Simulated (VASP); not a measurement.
# Ga (Fm-3m) in VASP: single point with PBE

Aim: the single point of Ga with PBE.

All numbers are computed with VASP 6.6.1; they aren't measurements. Logs are shortened: lines on timing, memory, paths and dates and some standing lists are left out, and cuts for length are marked.

### 1 The cell of the first run

It takes space group Fm-3m (No. 225, cubic). The conventional cell has a = 4.318 Å, b = 4.318 Å, c = 4.318 Å, α = 90.00°, β = 90.00°, γ = 90.00°. Within 4.0 Å of Ga (site symmetry m-3m) lie 12 Ga at 3.05 Å.

### 2 Single point, PBE (volume scaled by 1.06)

The input, INCAR:

```
SYSTEM = Ga
  ALGO = Normal
  EDIFF = 1E-7
  ENCUT = 520
  GGA = PE
  ISIF = 2
  ISMEAR = -1
  LASPH = .True.
  LCHARG = .True.
  LELF = .True.
  LREAL = .False.
  LVHAR = .True.
  LWAVE = .False.
  NBANDS = 12
  NELM = 80
  PREC = Accurate
  SIGMA = 0.05
```

The input, KPOINTS:

```
k-points
0
Gamma
  17 17 17
  0 0 0
```

The input, POSCAR:

```
Ga
1.0
    0.0000000000      2.1589443897      2.1589443897
    2.1589443897      0.0000000000      2.1589443897
    2.1589443897      2.1589443897      0.0000000000
Ga
1
Direct
    0.0000000000      0.0000000000      0.0000000000
```

Potentials or basis: VASP PAW PBE potentials, release 64 (Ga_d).

Command:

```console
> cat potpaw_PBE.64/Ga_d/POTCAR > POTCAR
> mpirun -np 1 vasp_std > vasp.out
```

OUTCAR:

```text
SYSTEM = Ga
   EDIFF = 1E-7
   ENCUT = 520
   GGA = PE
   ISIF = 2
   ISMEAR = -1
   LASPH = .True.
   LREAL = .False.
   NELM = 80
   PREC = Accurate

 ion  position               nearest neighbor table
   1  0.000  0.000  0.000-

  LATTYP: Found a face centered cubic cell.
 ALAT       =     4.3178887794

  Lattice vectors:

 A1 = (   0.0000000000,   2.1589443897,   2.1589443897)
 A2 = (   2.1589443897,   0.0000000000,   2.1589443897)
 A3 = (   2.1589443897,   2.1589443897,   0.0000000000)

Analysis of symmetry for initial positions (statically):
=====================================================================
 Subroutine PRICEL returns:
 Original cell was already a primitive cell.

 Routine SETGRP: Setting up the symmetry group for a
 face centered cubic supercell.

 Subroutine GETGRP returns: Found 48 space group operations
 (whereof 48 operations were pure point group operations)
 out of a pool of 48 trial point group operations.

The static configuration has the point symmetry O_h .

Analysis of symmetry for dynamics (positions and initial velocities):
=====================================================================
 Subroutine PRICEL returns:
 Original cell was already a primitive cell.

 Routine SETGRP: Setting up the symmetry group for a
 face centered cubic supercell.

 Subroutine GETGRP returns: Found 48 space group operations
 (whereof 48 operations were pure point group operations)
 out of a pool of 48 trial point group operations.

The dynamic configuration has the point symmetry O_h .

 Subroutine INISYM returns: Found 48 space group operations
 (whereof 48 operations are pure point group operations),
 and found     1 'primitive' translations

----------------------------------------------------------------------------------------

                                     Primitive cell

  volume of cell :      20.1259

  direct lattice vectors                    reciprocal lattice vectors
     0.000000000  2.158944390  2.158944390    -0.231594664  0.231594664  0.231594664
     2.158944390  0.000000000  2.158944390     0.231594664 -0.231594664  0.231594664
     2.158944390  2.158944390  0.000000000     0.231594664  0.231594664 -0.231594664

  length of vectors
     3.053208436  3.053208436  3.053208436     0.401133724  0.401133724  0.401133724

  position of ions in fractional coordinates (direct lattice)
     0.000000000  0.000000000  0.000000000

  ion indices of the primitive-cell ions
   primitive index   ion index
                 1           1

----------------------------------------------------------------------------------------

 KPOINTS: k-points

Automatic generation of k-mesh.
 Grid dimensions read from file:
 generate k-points for:   17   17   17

 Generating k-lattice:

  Cartesian coordinates                     Fractional coordinates (reciprocal lattice)
    -0.013623216  0.013623216  0.013623216     0.058823529  0.000000000  0.000000000
     0.013623216 -0.013623216  0.013623216     0.000000000  0.058823529  0.000000000
     0.013623216  0.013623216 -0.013623216     0.000000000  0.000000000  0.058823529

  Length of vectors
     0.023596101  0.023596101  0.023596101

  Shift w.r.t. Gamma in fractional coordinates (k-lattice)
     0.000000000  0.000000000  0.000000000

 Subroutine IBZKPT returns following result:
 ===========================================

 Found    165 irreducible k-points:

 Following reciprocal coordinates:
            Coordinates               Weight
  0.000000  0.000000  0.000000      1.000000
  0.058824  0.000000  0.000000      8.000000
  0.117647  0.000000  0.000000      8.000000
  0.176471  0.000000  0.000000      8.000000
  0.235294  0.000000  0.000000      8.000000
  0.294118  0.000000  0.000000      8.000000
[... 16 lines left out ...]
 -0.176471  0.058824  0.000000     24.000000
 -0.117647  0.058824  0.000000     24.000000
 [... further k-points ...]
   k-points           NKPTS =    165   k-points in BZ     NKDIM =    165   number of bands    NBANDS=     12
   number of dos      NEDOS =    301   number of ions     NIONS =      1
   total plane-waves  NPLWV =  13824
   dimension x,y,z NGX =    24 NGY =   24 NGZ =   24
   dimension x,y,z NGXF=    48 NGYF=   48 NGZF=   48
   ions per type =               1
   NGX,Y,Z   is equivalent  to a cutoff of  13.07, 13.07, 13.07 a.u.
   NGXF,Y,Z  is equivalent  to a cutoff of  26.14, 26.14, 26.14 a.u.
 SYSTEM =  Ga
   PREC   = accura    normal or accurate (medium, high low for compatibility)
   ISTART =      0    job   : 0-new  1-cont  2-samecut
   ICHARG =      2    charge: 1-file 2-atom 10-const
   ISPIN  =      1    spin polarized calculation?
   LNONCOLLINEAR =      F non collinear calculations
   LSORBIT =      F    spin-orbit coupling
   LASPH  =      T    aspherical Exc in radial PAW
   ENCUT  =  520.0 eV  38.22 Ry    6.18 a.u.   5.68  5.68  5.68*2*pi/ulx,y,z
   NELM   =     80;   NELMIN=  2; NELMDL= -5     # of ELM steps
   EDIFF  = 0.1E-06   stopping-criterion for ELM
   LREAL  =      F    real-space projection
   EDIFFG = 0.1E-05   stopping-criterion for IOM
   NSW    =      0    number of steps for IOM
   IBRION =     -1    ionic relax: 0-MD 1-quasi-New 2-CG
   NFREE  =      0    steps in history (QN), initial steepest desc. (CG)
   ISIF   =      2    stress and relaxation
   ISYM   =      2    0-nonsym 1-usesym 2-fastsym
   POTIM  = 0.5000    time-step for ionic-motion
   TEBEG  =    0.0;   TEEND  =   0.0 temperature during run
   PSTRESS=    0.0 pullay stress
   NELECT =      13.0000    total number of electrons
   NUPDOWN=      -1.0000    fix difference up-down
   EMIN   =  10.00;   EMAX   =-10.00  energy-range for DOS
   EFERMI =   0.00;   METHOD = LEGACY
   ISMEAR =    -1;   SIGMA  =   0.05  broadening in eV -4-tet -1-fermi 0-gaus
   EFERMI_NEDOS =   21; number of points for ismear=-14 and -15
   IALGO  =     38    algorithm
   IMIX   =      4    mixing-type and parameters
     AMIX     =   0.40;   BMIX     =  1.00
     AMIX_MAG =   1.60;   BMIX_MAG =  1.00
  volume/ion in A,a.u.               =      20.13       135.82
  Fermi-wavevector in a.u.,A,eV,Ry     =   1.415157  2.674258 27.247954  2.002668
  Thomas-Fermi vector in A             =   2.536624
   LORBIT       =      0    0 simple, 1 ext, 2 COOP (PROOUT), +10 PAW based schemes
   GGA     = PE    functional components
[... 5 lines left out ...]
 non-spin polarized calculation
  energy-cutoff  :      520.00
  volume of cell :       20.13
 maximum number of plane-waves:       556
   NGX = 11   NGY = 11   NGZ = 11

 number of electron      12.9999993 magnetization

 Free energy of the ion-electron system (eV)
  ---------------------------------------------------
  ext. energy  EPLUGINS =         0.00000000
  ---------------------------------------------------
  free energy    TOTEN  =        -2.87960525 eV

  energy without entropy =       -2.87669257  energy(sigma->0) =       -2.87814891

 E-fermi :   4.9509     XC(G=0): -10.7014

 val. band max:        4.9399763688   @ k =  -0.2941   0.3529   0.0588
 cond. band min:       5.0004652500   @ k =  -0.2941   0.3529   0.0588
 fundamental gap:      0.0604888812
 Fermi energy:         4.9509203805

 k-point     1 :       0.0000    0.0000    0.0000
  band No.  band energies     occupation
      1      -9.8725      2.00000
      2      -9.8725      2.00000
      3      -9.8725      2.00000
      4      -9.7709      2.00000
      5      -9.7709      2.00000
      6      -5.5882      2.00000
      7      16.4950      0.00000
      8      16.4951      0.00000
      9      16.4951      0.00000
     10      20.4557      0.00000
     11      20.4921      0.00000
     12      20.4921      0.00000

 k-point     2 :       0.0588    0.0000    0.0000
  band No.  band energies     occupation
      1      -9.8733      2.00000
      2      -9.8689      2.00000
      3      -9.8689      2.00000
      4      -9.7714      2.00000
      5      -9.7714      2.00000
      6      -5.5035      2.00000
      7      15.4565      0.00000
      8      16.3256      0.00000
      9      16.3256      0.00000
     10      19.4728      0.00000
     11      20.7770      0.00000
     12      20.7770      0.00000

 k-point     3 :       0.1176    0.0000    0.0000
  band No.  band energies     occupation
      1      -9.8763      2.00000
      2      -9.8598      2.00000
      3      -9.8598      2.00000
      4      -9.7717      2.00000
      5      -9.7717      2.00000
      6      -5.2488      2.00000
      7      13.3737      0.00000
      8      15.9339      0.00000
      9      15.9339      0.00000
     10      19.0595      0.00000
     11      21.4564      0.00000
     12      21.4564      0.00000

 k-point     4 :       0.1765    0.0000    0.0000
  band No.  band energies     occupation
      1      -9.8822      2.00000
      2      -9.8506      2.00000
      3      -9.8506      2.00000
      4      -9.7675      2.00000
      5      -9.7675      2.00000
      6      -4.8221      2.00000
      7      11.1257      0.00000
      8      15.4912      0.00000
      9      15.4912      0.00000
     10      18.7946      0.00000
     11      21.8913      0.00000
     12      21.8913      0.00000

 k-point     5 :       0.2353    0.0000    0.0000
  band No.  band energies     occupation
      1      -9.8911      2.00000
      2      -9.8476      2.00000
      3      -9.8476      2.00000
      4      -9.7542      2.00000
      5      -9.7542      2.00000
      6      -4.2219      2.00000
      7       8.9331      0.00000
      8      15.0896      0.00000
      9      15.0896      0.00000
     10      18.6217      0.00000
     11      21.2973      0.00000
     12      21.2974      0.00000

 k-point     6 :       0.2941    0.0000    0.0000
  band No.  band energies     occupation
      1      -9.9021      2.00000
      2      -9.8515      2.00000
      3      -9.8514      2.00000
      4      -9.7334      2.00000
      5      -9.7334      2.00000
      6      -3.4488      2.00000
      7       6.8588      0.00000
      8      14.7653      0.00000
      9      14.7653      0.00000
     10      18.5500      0.00000
     11      20.4754      0.00000
     12      20.4754      0.00000

 k-point     7 :       0.3529    0.0000    0.0000
  band No.  band energies     occupation
      1      -9.9134      2.00000
      2      -9.8581      2.00000
      3      -9.8581      2.00000
      4      -9.7113      2.00000
      5      -9.7113      2.00000
      6      -2.5064      2.00000
      7       4.9298      1.20825
      8      14.5286      0.00000
      9      14.5286      0.00000
     10      18.5907      0.00000
     11      19.7871      0.00000
     12      19.7871      0.00000

 k-point     8 :       0.4118    0.0000    0.0000
  band No.  band energies     occupation
      1      -9.9225      2.00000
      2      -9.8641      2.00000
      3      -9.8641      2.00000
      4      -9.6935      2.00000
      5      -9.6935      2.00000
      6      -1.4088      2.00000
      7       3.1706      2.00000
      8      14.3772      0.00000
      9      14.3772      0.00000
     10      18.7515      0.00000
     11      19.3049      0.00000
     12      19.3049      0.00000
[... 166 lines left out ...]
 k-point    20 :      -0.3529    0.0588    0.0000
  band No.  band energies     occupation
      1      -9.9125      2.00000
      2      -9.8607      2.00000
      3      -9.8559      2.00000
      4      -9.7148      2.00000
      5      -9.7010      2.00000
      6      -2.0814      2.00000
      7       4.3966      1.99997
      8      13.2092      0.00000
      9      14.7564      0.00000
     10      18.5681      0.00000
     11      19.4540      0.00000
     12      19.4924      0.00000

 k-point    21 :      -0.2941    0.0588    0.0000
  band No.  band energies     occupation
      1      -9.9029      2.00000
      2      -9.8534      2.00000
      3      -9.8492      2.00000
      4      -9.7389      2.00000
      5      -9.7180      2.00000
      6      -3.0774      2.00000
      7       6.2697      0.00000
      8      13.2863      0.00000
      9      15.1957      0.00000
     10      18.9339      0.00000
     11      19.8048      0.00000
     12      19.8393      0.00000

 k-point    22 :      -0.2353    0.0588    0.0000
  band No.  band energies     occupation
      1      -9.8932      2.00000
      2      -9.8475      2.00000
      3      -9.8438      2.00000
      4      -9.7623      2.00000
      5      -9.7373      2.00000
      6      -3.9074      2.00000
      7       8.2945      0.00000
      8      13.4991      0.00000
      9      15.6568      0.00000
     10      19.0826      0.00000
     11      20.4506      0.00000
     12      20.5847      0.00000

 k-point    23 :      -0.1765    0.0588    0.0000
  band No.  band energies     occupation
      1      -9.8852      2.00000
      2      -9.8463      2.00000
      3      -9.8450      2.00000
      4      -9.7771      2.00000
      5      -9.7537      2.00000
      6      -4.5654      2.00000
      7      10.4454      0.00000
      8      13.8471      0.00000
      9      16.1029      0.00000
     10      19.1920      0.00000
     11      21.1287      0.00000
     12      21.5932      0.00000

 k-point    24 :      -0.1176    0.0588    0.0000
  band No.  band energies     occupation
      1      -9.8797      2.00000
      2      -9.8543      2.00000
      3      -9.8517      2.00000
      4      -9.7797      2.00000
      5      -9.7636      2.00000
      6      -5.0500      2.00000
      7      12.6698      0.00000
      8      14.3262      0.00000
      9      16.4594      0.00000
     10      19.2685      0.00000
     11      21.0819      0.00000
     12      22.2584      0.00000

 [... further k-points ...]

------------------------ aborting loop because EDIFF is reached ----------------------------------------

  FORCE on cell =-STRESS in cart. coord.  units (eV):
  Direction    XX          YY          ZZ          XY          YZ          ZX
  --------------------------------------------------------------------------------------
  -------------------------------------------------------------------------------------
  Total       -0.2974218     -0.2974218     -0.2974218      0.0000000      0.0000000     -0.0000000
  in kB      -23.6771315    -23.6771315    -23.6771315      0.0000000      0.0000000     -0.0000000
  external PRESSURE =     -23.6771315 kB  Pullay stress =       0.0000000 kB

 VOLUME and BASIS-vectors are now :
 -----------------------------------------------------------------------------
  energy-cutoff  :      520.00
  volume of cell :       20.13
      direct lattice vectors                 reciprocal lattice vectors
     0.000000000  2.158944390  2.158944390    -0.231594664  0.231594664  0.231594664
     2.158944390  0.000000000  2.158944390     0.231594664 -0.231594664  0.231594664
     2.158944390  2.158944390  0.000000000     0.231594664  0.231594664 -0.231594664

 POSITION                                       TOTAL-FORCE (eV/Angst)
 -----------------------------------------------------------------------------------
      0.00000      0.00000      0.00000         0.000000      0.000000      0.000000
 -----------------------------------------------------------------------------------
    total drift:                               -0.000000      0.000000     -0.000000

  FREE ENERGIE OF THE ION-ELECTRON SYSTEM (eV)
  ---------------------------------------------------
  free  energy   TOTEN  =        -2.8796052479 eV

  energy  without entropy=       -2.8766925747  energy(sigma->0) =       -2.87814891
```

Run time: 23 s. Hardware: 1 thread of Intel Xeon Platinum 8488C (Sapphire Rapids), shared host; peak memory 0.16 GiB.

Results:

* Free energy: -2.8796 eV
* Pressure: -2.4 GPa

Levels at points of the mesh, in eV from the Fermi level:
```tsv
k point	band 3	band 4	band 5	band 6	band 7	band 8	band 9	band 10
(0.00, 0.00, 0.00)	-14.82	-14.72	-14.72	-10.54	11.54	11.54	11.54	15.50
```
